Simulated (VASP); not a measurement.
# AlGa5Sb6: single point with PBE

Crystal: AlGa5Sb6.

```xyz
12
Lattice="4.3807 0.0000 0.0000 -2.1904 3.7938 0.0000 0.0000 0.0000 21.6620" Properties=species:S:1:pos:R:3 pbc="T T T"
Al    0.0000    2.5292    7.2182
Ga    2.1904    1.2646    3.6112
Ga    2.1904    1.2646   10.8400
Ga    2.1904    1.2646   18.0547
Ga    0.0000    2.5292    0.0020
Ga    0.0000    2.5292   14.4458
Sb    2.1904    1.2646    6.3115
Sb    2.1904    1.2646   13.5383
Sb    2.1904    1.2646   20.7553
Sb    0.0000    2.5292    2.7026
Sb    0.0000    2.5292    9.9260
Sb    0.0000    2.5292   17.1463
```

| Item | Value |
| --- | --- |
| Program | VASP 6.6.1 |
| Task | single point |
| Functional | PBE |
| Potentials or basis | VASP PAW PBE potentials, release 64 (Al, Ga_d, Sb) |
| Cutoff | 500 eV |
| k mesh | 6 × 6 × 1 |
| Occupations | gaussian, width 0.1 eV |
| Spin | no spin polarisation |
| Dipole correction | no |
| Further INCAR settings | ALGO = Normal; EDIFF = 1e-06; NBANDS = 61 |

```yaml
Pressure: 0.2 GPa
Largest_force: 0.028 eV/Å
Band_gap_on_the_k_mesh: zero (filled and empty bands touch)
```

Forces in eV/Å, atoms in the order of the input:
```
Al   0.000  0.000  0.016
Ga   0.000  0.000  0.004
Ga   0.000  0.000  0.001
Ga   0.000  0.000  0.016
Ga   0.000  0.000  0.028
Ga   0.000  0.000  0.025
Sb   0.000  0.000 -0.016
Sb   0.000  0.000 -0.022
Sb   0.000  0.000 -0.019
Sb   0.000  0.000 -0.015
Sb   0.000  0.000  0.005
Sb   0.000  0.000 -0.023
```

Stress tensor (GPa, compression positive):
```
0.21 0.00 0.00
0.00 0.21 0.00
0.00 0.00 0.12
```

Levels at points of the mesh, in eV from the Fermi level:
```csv
k point,band 47,band 48,band 49,band 50,band 51,band 52
"(0.00, 0.00, 0.00)",-0.26,-0.09,-0.01,-0.01,0.15,0.39
"(0.50, 0.00, 0.00)",-1.59,-1.56,-1.16,0.52,0.67,0.88
```

Wall time 3.2 min on 1 thread of Intel(R) Xeon(R) Processor (Emerald Rapids), with other jobs on the host, peak memory 0.48 GiB.

Caveat: semilocal functionals underestimate gaps, and a narrow one can read as zero; spin-orbit coupling is left out, which moves the levels of the heavy elements.
